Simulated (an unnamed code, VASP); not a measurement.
# Mg2ZnO3: VASP beside the unnamed code

```
Mg Zn O
1.0
     2.99120    0.00000    0.00000
    -1.49560    2.59046    0.00000
     0.00000    0.00000    7.30611
Mg Zn O
2 1 3
Direct
  0.33333 0.66667 0.66592
  0.66667 0.33333 0.33408
  0.00000 0.00000 0.00000
  0.33333 0.66667 0.17174
  0.66667 0.33333 0.82826
  0.00000 0.00000 0.50000
```

Alike in both runs: task single point; functional r2SCAN; k mesh 6 × 6 × 2; no spin polarisation.

|  | VASP | unnamed code |
| --- | --- | --- |
| version | VASP 6.6.1 | unnamed code |
| potentials or method | VASP PAW PBE potentials, release 64 (Mg_sv, Zn, O) | plane waves, PAW |
| plane-wave cutoff (eV) | 920 | 500 |
| occupations | gaussian, width 0.01 eV | fixed |
| valence electrons in the cell | 50 | 50 |

VASP gave:

```
gap on the k mesh at the Fermi level (eV)                     : 3.89
pressure (GPa)                                                : 0.9
traceless stress, the component that is largest in VASP (GPa) : -0.07
rms of the force components (eV/Å)                            : 0.017
```

**Question.** Which values does the unnamed code return?

**Answer.** gap on the k mesh at the Fermi level (eV): 3.90; pressure (GPa): 0.0; traceless stress, the component that is largest in VASP (GPa): 0.00; rms of the force components (eV/Å): 0.000.

VASP's potentials were made for PBE, not for r2SCAN. Atom by atom the forces differ by 0.017 eV/Å (rms over components).

The k mesh is coarse, so the values compare programs but aren't converged.

Run times:

|  | VASP | unnamed code |
| --- | --- | --- |
| wall time | not given | 4.5 s |
| run on | 1 core | 4 threads |
| processor | Intel Xeon 6975P-C (Granite Rapids) | Intel Xeon at 2.5 GHz (Skylake/Cascade Lake) |
| launch command | `mpirun -np 1 vasp_std > vasp.out` | `dft run input.yaml --threads 4 --pin off --max-ram 4608MiB --backend cpu --events-out ev --progress --plain --runs-dir out` |

Each time is that of a single run on a host shared with other jobs, which can slow it. A time includes anything else that the run computed. The unnamed code was a development build.
